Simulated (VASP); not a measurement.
# LiCl2 (P6/mmm) in VASP: notebook

The runs below take LiCl2 through relaxation of cell and atoms, single point, with PBE.

Everything below comes from runs of VASP 6.6.1. Logs are shortened: lines on timing, memory, paths and dates and some standing lists are left out, and cuts for length are marked.

**1. The cell of the first run**

The structure is hexagonal, space group P6/mmm (No. 191). Conventional cell: a = 4.769 Å, b = 4.769 Å, c = 3.598 Å, α = 90.00°, β = 90.00°, γ = 120.00°. Li (site symmetry 6/mmm) has 12 Cl at 3.29 Å and 2 Li at 3.60 Å within 4.3 Å. Cl (site symmetry -6m2) has 5 Cl at 2.75 to 3.60 Å and 6 Li at 3.29 Å within 3.6 Å.

The cell was generated, and may not be a known phase.

**2. Relaxation of cell and atoms, PBE**

INCAR

```
  PREC = Accurate
  ENCUT = 750
  EDIFF = 1E-7
  ISMEAR = 0
  SIGMA = 0.1
  LREAL = F
  LASPH = T
  NELM = 120
  ALGO = Normal
  ISIF = 3
  LWAVE = F
  LCHARG = F
  GGA = PE
  IBRION = 2
  NSW = 90
  EDIFFG = -0.04
  GGA_COMPAT = F
  NELMIN = 4
```

KPOINTS

```
Automatic mesh
0
Gamma
  6 6 6
```

POSCAR

```
LiCl2
1.0
    4.7685370556      0.0000000000      0.0000000000
   -2.3842685278      4.1296742291      0.0000000000
    0.0000000000      0.0000000000      3.5984017174
Li Cl
1 2
Direct
    0.0000000000      0.0000000000      0.0000000000
    0.3333333333      0.6666666667      0.5000000000
    0.6666666667      0.3333333333      0.5000000000
```

Potentials or basis: VASP PAW PBE potentials, release 64 (Li_sv, Cl).

Command:

```bash
$ cat potpaw_PBE.64/Li_sv/POTCAR potpaw_PBE.64/Cl/POTCAR > POTCAR
$ mpirun -np 1 vasp_std > vasp.out
```

OUTCAR:

```text
PREC = Accurate
   ENCUT = 750
   EDIFF = 1E-7
   ISMEAR = 0
   LREAL = F
   LASPH = T
   NELM = 120
   ISIF = 3
   GGA = PE
   IBRION = 2
   NSW = 90
   EDIFFG = -0.04
   NELMIN = 4

 ion  position               nearest neighbor table
   1  0.000  0.000  0.000-
   2  0.333  0.667  0.500-
   3  0.667  0.333  0.500-

  LATTYP: Found a hexagonal cell.
 ALAT       =     4.7685370556
 C/A-ratio  =     0.7546133490

  Lattice vectors:

 A1 = (   4.7685370556,   0.0000000000,   0.0000000000)
 A2 = (  -2.3842685278,   4.1296742291,   0.0000000000)
 A3 = (   0.0000000000,   0.0000000000,   3.5984017174)

Analysis of symmetry for initial positions (statically):
=====================================================================
 Subroutine PRICEL returns:
 Original cell was already a primitive cell.

 Routine SETGRP: Setting up the symmetry group for a
 hexagonal supercell.

 Subroutine GETGRP returns: Found 24 space group operations
 (whereof 24 operations were pure point group operations)
 out of a pool of 24 trial point group operations.

The static configuration has the point symmetry D_6h.

Analysis of symmetry for dynamics (positions and initial velocities):
=====================================================================
 Subroutine PRICEL returns:
 Original cell was already a primitive cell.

 Routine SETGRP: Setting up the symmetry group for a
 hexagonal supercell.

 Subroutine GETGRP returns: Found 24 space group operations
 (whereof 24 operations were pure point group operations)
 out of a pool of 24 trial point group operations.

The dynamic configuration has the point symmetry D_6h.

 Subroutine INISYM returns: Found 24 space group operations
 (whereof 24 operations are pure point group operations),
 and found     1 'primitive' translations

----------------------------------------------------------------------------------------

                                     Primitive cell

  volume of cell :      70.8615

  direct lattice vectors                    reciprocal lattice vectors
     4.768537056  0.000000000  0.000000000     0.209707923  0.121074926  0.000000000
    -2.384268528  4.129674229  0.000000000     0.000000000  0.242149851  0.000000000
     0.000000000  0.000000000  3.598401717     0.000000000  0.000000000  0.277901157

  length of vectors
     4.768537056  4.768537056  3.598401717     0.242149851  0.242149851  0.277901157

  position of ions in fractional coordinates (direct lattice)
     0.000000000  0.000000000  0.000000000
     0.333333333  0.666666667  0.500000000
     0.666666667  0.333333333  0.500000000

  ion indices of the primitive-cell ions
   primitive index   ion index
                 1           1
                 2           2
                 3           3

----------------------------------------------------------------------------------------

 KPOINTS: Automatic mesh

Automatic generation of k-mesh.
 Grid dimensions read from file:
 generate k-points for:    6    6    6

 Generating k-lattice:

  Cartesian coordinates                     Fractional coordinates (reciprocal lattice)
     0.034951320  0.020179154  0.000000000     0.166666667  0.000000000  0.000000000
     0.000000000  0.040358309  0.000000000     0.000000000  0.166666667  0.000000000
     0.000000000  0.000000000  0.046316859     0.000000000  0.000000000  0.166666667

  Length of vectors
     0.040358309  0.040358309  0.046316859

  Shift w.r.t. Gamma in fractional coordinates (k-lattice)
     0.000000000  0.000000000  0.000000000

 Subroutine IBZKPT returns following result:
 ===========================================

 Found     28 irreducible k-points:

 Following reciprocal coordinates:
            Coordinates               Weight
  0.000000  0.000000  0.000000      1.000000
  0.166667  0.000000  0.000000      6.000000
  0.333333  0.000000  0.000000      6.000000
  0.500000  0.000000  0.000000      3.000000
  0.166667  0.166667  0.000000      6.000000
  0.333333  0.166667  0.000000     12.000000
[... 16 lines left out ...]
  0.166667  0.000000  0.500000      6.000000
  0.333333  0.000000  0.500000      6.000000
 [... further k-points ...]
   k-points           NKPTS =     28   k-points in BZ     NKDIM =     28   number of bands    NBANDS=     12
   number of dos      NEDOS =    301   number of ions     NIONS =      3
   total plane-waves  NPLWV =  73728
   dimension x,y,z NGX =    48 NGY =   48 NGZ =   32
   dimension x,y,z NGXF=    96 NGYF=   96 NGZF=   64
   ions per type =               1   2
   NGX,Y,Z   is equivalent  to a cutoff of  16.73, 16.73, 14.78 a.u.
   NGXF,Y,Z  is equivalent  to a cutoff of  33.47, 33.47, 29.57 a.u.
 SYSTEM =  unknown system
   PREC   = accura    normal or accurate (medium, high low for compatibility)
   ISTART =      0    job   : 0-new  1-cont  2-samecut
   ICHARG =      2    charge: 1-file 2-atom 10-const
   ISPIN  =      1    spin polarized calculation?
   LNONCOLLINEAR =      F non collinear calculations
   LSORBIT =      F    spin-orbit coupling
   LASPH  =      T    aspherical Exc in radial PAW
   ENCUT  =  750.0 eV  55.12 Ry    7.42 a.u.  10.65 10.65  8.04*2*pi/ulx,y,z
   NELM   =    120;   NELMIN=  4; NELMDL= -5     # of ELM steps
   EDIFF  = 0.1E-06   stopping-criterion for ELM
   LREAL  =      F    real-space projection
   EDIFFG = -.4E-01   stopping-criterion for IOM
   NSW    =     90    number of steps for IOM
   IBRION =      2    ionic relax: 0-MD 1-quasi-New 2-CG
   NFREE  =      1    steps in history (QN), initial steepest desc. (CG)
   ISIF   =      3    stress and relaxation
   ISYM   =      2    0-nonsym 1-usesym 2-fastsym
   POTIM  = 0.5000    time-step for ionic-motion
   TEBEG  =    0.0;   TEEND  =   0.0 temperature during run
   PSTRESS=    0.0 pullay stress
   NELECT =      17.0000    total number of electrons
   NUPDOWN=      -1.0000    fix difference up-down
   EMIN   =  10.00;   EMAX   =-10.00  energy-range for DOS
   EFERMI =   0.00;   METHOD = LEGACY
   ISMEAR =     0;   SIGMA  =   0.10  broadening in eV -4-tet -1-fermi 0-gaus
   EFERMI_NEDOS =   21; number of points for ismear=-14 and -15
   IALGO  =     38    algorithm
   IMIX   =      4    mixing-type and parameters
     AMIX     =   0.40;   BMIX     =  1.00
     AMIX_MAG =   1.60;   BMIX_MAG =  1.00
  volume/ion in A,a.u.               =      23.62       159.40
  Fermi-wavevector in a.u.,A,eV,Ry     =   1.017234  1.922294 14.078837  1.034765
  Thomas-Fermi vector in A             =   2.150623
   LORBIT       =      0    0 simple, 1 ext, 2 COOP (PROOUT), +10 PAW based schemes
   GGA     = PE    functional components
   LHFCALC =     F    Hartree Fock is set to
   AEXX    =    0.0000 exact exchange contribution
   IVDW    =     0    specifies the selected vdW correction
   LEPSILON=     F    determine dielectric tensor
   LRPA    =     F    only Hartree local field effects (RPA)
 conjugate gradient relaxation of ions
 non-spin polarized calculation
 Gauss-broadening in eV      SIGMA  =   0.10
  energy-cutoff  :      750.00
  volume of cell :       70.86
 maximum number of plane-waves:      3340
 NGX is ok and might be reduce to    48

 number of electron      17.0000001 magnetization

 Free energy of the ion-electron system (eV)
  ---------------------------------------------------
  ext. energy  EPLUGINS =         0.00000000
  ---------------------------------------------------
  free energy    TOTEN  =        -7.26152080 eV

  energy without entropy =       -7.25468478  energy(sigma->0) =       -7.25810279

 E-fermi :   0.9534     XC(G=0):  -7.8362

 val. band max:        0.9380996023   @ k =   0.3333   0.0000   0.5000
 cond. band min:       1.0316074484   @ k =   0.5000   0.0000   0.0000
 fundamental gap:      0.0935078461
 Fermi energy:         0.9533805841

 k-point     1 :       0.0000    0.0000    0.0000
  band No.  band energies     occupation
      1     -46.0601      2.00000
      2     -14.2647      2.00000
      3     -12.0937      2.00000
      4      -2.8615      2.00000
      5      -2.8615      2.00000
      6      -1.1007      2.00000
      7      -0.1488      2.00000
      8      -0.1488      2.00000
      9       0.5100      2.00000
     10       4.1003      0.00000
     11       8.4777      0.00000
     12       8.8688      0.00000

 k-point     2 :       0.1667    0.0000    0.0000
  band No.  band energies     occupation
      1     -46.0601      2.00000
      2     -14.1610      2.00000
      3     -12.2592      2.00000
      4      -3.0258      2.00000
      5      -2.7633      2.00000
      6      -1.0128      2.00000
      7      -0.2291      2.00000
      8       0.1617      2.00000
      9       0.4030      2.00000
     10       4.5582      0.00000
     11       7.9550      0.00000
     12       8.7662      0.00000

 k-point     3 :       0.3333    0.0000    0.0000
  band No.  band energies     occupation
      1     -46.0601      2.00000
      2     -13.8828      2.00000
      3     -12.6558      2.00000
      4      -3.2895      2.00000
      5      -2.6433      2.00000
      6      -0.7815      2.00000
      7      -0.1818      2.00000
      8       0.1348      2.00000
      9       0.7445      1.99686
     10       5.4035      0.00000
     11       6.9679      0.00000
     12       8.5265      0.00000

 k-point     4 :       0.5000    0.0000    0.0000
  band No.  band energies     occupation
      1     -46.0601      2.00000
      2     -13.6466      2.00000
      3     -12.9489      2.00000
      4      -3.4005      2.00000
      5      -2.6238      2.00000
      6      -0.5893      2.00000
      7      -0.0752      2.00000
      8      -0.0538      2.00000
      9       1.0316      0.26860
     10       5.6719      0.00000
     11       6.6862      0.00000
     12       8.3846      0.00000

 k-point     5 :       0.1667    0.1667    0.0000
  band No.  band energies     occupation
      1     -46.0601      2.00000
      2     -13.9663      2.00000
      3     -12.5430      2.00000
      4      -3.3471      2.00000
      5      -2.4697      2.00000
      6      -0.8505      2.00000
      7      -0.3849      2.00000
      8       0.2132      2.00000
      9       0.6906      1.99980
     10       5.1895      0.00000
     11       7.1742      0.00000
     12       8.5706      0.00000
[... 228 lines left out ...]
      1     -46.0596      2.00000
      2     -13.1590      2.00000
      3     -13.1590      2.00000
      4      -3.5811      2.00000
      5      -1.6318      2.00000
      6      -1.6318      2.00000
      7      -1.0267      2.00000
      8      -1.0267      2.00000
      9       1.5519      0.00000
     10       5.4407      0.00000
     11       6.6606      0.00000
     12       8.1286      0.00000

 k-point    22 :       0.0000    0.0000    0.5000
  band No.  band energies     occupation
      1     -46.0595      2.00000
      2     -14.0367      2.00000
      3     -11.9293      2.00000
      4      -3.0440      2.00000
      5      -2.6035      2.00000
      6      -2.6035      2.00000
      7      -0.6460      2.00000
      8       0.1900      2.00000
      9       0.1900      2.00000
     10       5.5469      0.00000
     11       8.2707      0.00000
     12       8.4432      0.00000

 k-point    23 :       0.1667    0.0000    0.5000
  band No.  band energies     occupation
      1     -46.0595      2.00000
      2     -13.9351      2.00000
      3     -12.0888      2.00000
      4      -2.9275      2.00000
      5      -2.7409      2.00000
      6      -2.4820      2.00000
      7      -0.8171      2.00000
      8       0.0730      2.00000
      9       0.4491      2.00000
     10       6.0050      0.00000
     11       7.2550      0.00000
     12       7.6397      0.00000

 k-point    24 :       0.3333    0.0000    0.5000
  band No.  band energies     occupation
      1     -46.0595      2.00000
      2     -13.6629      2.00000
      3     -12.4721      2.00000
      4      -2.9688      2.00000
      5      -2.6142      2.00000
      6      -2.3187      2.00000
      7      -1.2413      2.00000
      8       0.0524      2.00000
      9       0.9381      1.17109
     10       6.4719      0.00000
     11       6.4760      0.00000
     12       6.9677      0.00000

 [... further k-points ...]

------------------------ aborting loop because EDIFF is reached ----------------------------------------

  FORCE on cell =-STRESS in cart. coord.  units (eV):
  Direction    XX          YY          ZZ          XY          YZ          ZX
  --------------------------------------------------------------------------------------
  -------------------------------------------------------------------------------------
  Total        0.0229774      0.0229774      0.0343646      0.0000000     -0.0000000      0.0000000
  in kB        0.5195174      0.5195174      0.7769832      0.0000000     -0.0000000      0.0000000
  external PRESSURE =       0.6053393 kB  Pullay stress =       0.0000000 kB

 VOLUME and BASIS-vectors are now :
 -----------------------------------------------------------------------------
  energy-cutoff  :      750.00
  volume of cell :       70.86
      direct lattice vectors                 reciprocal lattice vectors
     4.768537056  0.000000000  0.000000000     0.209707923  0.121074926  0.000000000
    -2.384268528  4.129674229  0.000000000     0.000000000  0.242149851  0.000000000
     0.000000000  0.000000000  3.598401717     0.000000000  0.000000000  0.277901157

 POSITION                                       TOTAL-FORCE (eV/Angst)
 -----------------------------------------------------------------------------------
      0.00000      0.00000      0.00000        -0.000000      0.000000      0.000000
     -0.00000      2.75312      1.79920         0.000000     -0.000000      0.000000
      2.38427      1.37656      1.79920        -0.000000      0.000000      0.000000
 -----------------------------------------------------------------------------------
    total drift:                               -0.000000      0.000000     -0.000000

  FREE ENERGIE OF THE ION-ELECTRON SYSTEM (eV)
  ---------------------------------------------------
  free  energy   TOTEN  =        -7.2615207966 eV

  energy  without entropy=       -7.2546847846  energy(sigma->0) =       -7.25810279

 reached required accuracy - stopping structural energy minimisation
```

Run time: 40 s. Hardware: 1 thread of Intel Xeon 8481C, shared host; peak memory 0.26 GiB.

What came out:

```
Free energy             : -7.2615 eV
Pressure after relaxing : 0.1 GPa
Band gap on the k mesh  : zero (an odd number of electrons rules out a gap without spin polarisation)
```

Final structure:
```xyz
3
Lattice="4.7685 0.0000 0.0000 -2.3843 4.1297 0.0000 0.0000 0.0000 3.5984" Properties=species:S:1:pos:R:3 pbc="T T T"
Li    0.0000    0.0000    0.0000
Cl    0.0000    2.7531    1.7992
Cl    2.3843    1.3766    1.7992
```

Caveat: an odd number of electrons without spin polarisation forces a metal; a magnetic or distorted state may lie lower.

**3. Single point, PBE**

INCAR

```
SYSTEM = LiCl2
ALGO = Normal ; EDIFF = 1E-6
ENCUT = 750 ; GGA = PE
GGA_COMPAT = .FALSE. ; ISIF = 2
ISMEAR = 0 ; LASPH = .TRUE.
LCHARG = .FALSE. ; LREAL = .FALSE.
LWAVE = .FALSE. ; NBANDS = 16
NELM = 120 ; PREC = Accurate
SIGMA = 0.1
```

KPOINTS

```
k-points
0
G
  6 6 6
  0 0 0
```

POSCAR is that of step 2.

Potentials or basis: VASP PAW PBE potentials, release 64 (Li_sv, Cl).

Command:

```bash
$ cat potpaw_PBE.64/Li_sv/POTCAR potpaw_PBE.64/Cl/POTCAR > POTCAR
$ mpirun -np 1 vasp_std > vasp.out
```

Wall time 31 s (1 thread of Intel Xeon 8481C, shared host); peak memory 0.27 GiB.

It converged, with:

- Free energy: -7.2615 eV
- Pressure: 0.1 GPa
- Band gap on the k mesh: zero (an odd number of electrons rules out a gap without spin polarisation)

Levels at points of the mesh, in eV from the Fermi level:
| k point | band 5 | band 6 | band 7 | band 8 | band 9 | band 10 | band 11 | band 12 | band 13 | band 14 |
| --- | --- | --- | --- | --- | --- | --- | --- | --- | --- | --- |
| (0.00, 0.00, 0.00) | -3.81 | -2.05 | -1.10 | -1.10 | -0.44 | 3.15 | 7.52 | 7.92 | 7.92 | 10.60 |
| (0.50, 0.00, 0.00) | -3.58 | -1.54 | -1.03 | -1.01 | 0.08 | 4.72 | 5.73 | 7.43 | 8.71 | 9.20 |
| (0.00, 0.00, 0.50) | -3.56 | -3.56 | -1.60 | -0.76 | -0.76 | 4.59 | 7.32 | 7.49 | 7.49 | 8.32 |
| (0.50, 0.00, 0.50) | -3.30 | -3.24 | -2.52 | -0.80 | 0.22 | 5.27 | 5.42 | 5.79 | 7.96 | 10.49 |

Caveat: an odd number of electrons without spin polarisation forces a metal; a magnetic or distorted state may lie lower.

The gap in the log of VASP goes by the Fermi energy; the results here count the filled bands.